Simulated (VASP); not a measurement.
A run of VASP 6.6.1 is set up as follows.

The input INCAR:

```
SYSTEM = SiGe3
PREC     = Accurate       ! precision mode
ENCUT    = 500            ! plane-wave cutoff, eV
EDIFF    = 1E-6           ! SCF threshold, eV
ISMEAR   = 0              ! smearing method
SIGMA    = 0.2            ! smearing width, eV
LREAL    = .FALSE.        ! projectors in reciprocal space
LASPH    = .TRUE.         ! aspherical terms in the spheres
NELM     = 120            ! most SCF steps
ALGO     = Normal         ! electronic algorithm
ISIF     = 2              ! what is computed and relaxed
LWAVE    = .FALSE.        ! write WAVECAR
LCHARG   = .TRUE.         ! write CHGCAR
GGA      = PE             ! functional
LELF     = .TRUE.         ! ELF
LVHAR    = .TRUE.       
NBANDS   = 31             ! bands
GGA_COMPAT= .FALSE.
```

File KPOINTS:

```
regular mesh
0
G
  5 5 5
  0 0 0
```

Contents of POSCAR:

```
SiGe3
1.0
    4.1953935231      0.0000000000      0.0000000000
    0.0000000000      4.1953935231      0.0000000000
    0.0000000000      0.0000000000      4.1953935231
Si Ge
1 3
Direct
    0.0000000000      0.0000000000      0.0000000000
    0.0000000000      0.5000000000      0.5000000000
    0.5000000000      0.0000000000      0.5000000000
    0.5000000000      0.5000000000      0.0000000000
```

Potentials or basis: VASP PAW PBE potentials, release 64 (Si, Ge_d).

Launch:

```console
$ cat potpaw_PBE.64/Si/POTCAR potpaw_PBE.64/Ge_d/POTCAR > POTCAR
$ mpirun -np 1 vasp_std > vasp.out
```

(1) What does it give for the band gap on the k mesh?

(2) What does it give for the pressure?

Results:

(1) zero (bands 23 and 24 overlap by 2.86 eV).

(2) -0.4 GPa.

The PBE single point behind this (4 atoms in its input) took 17 s (wall time) on one MPI rank of Intel Xeon (Emerald Rapids). The host was shared with other jobs.
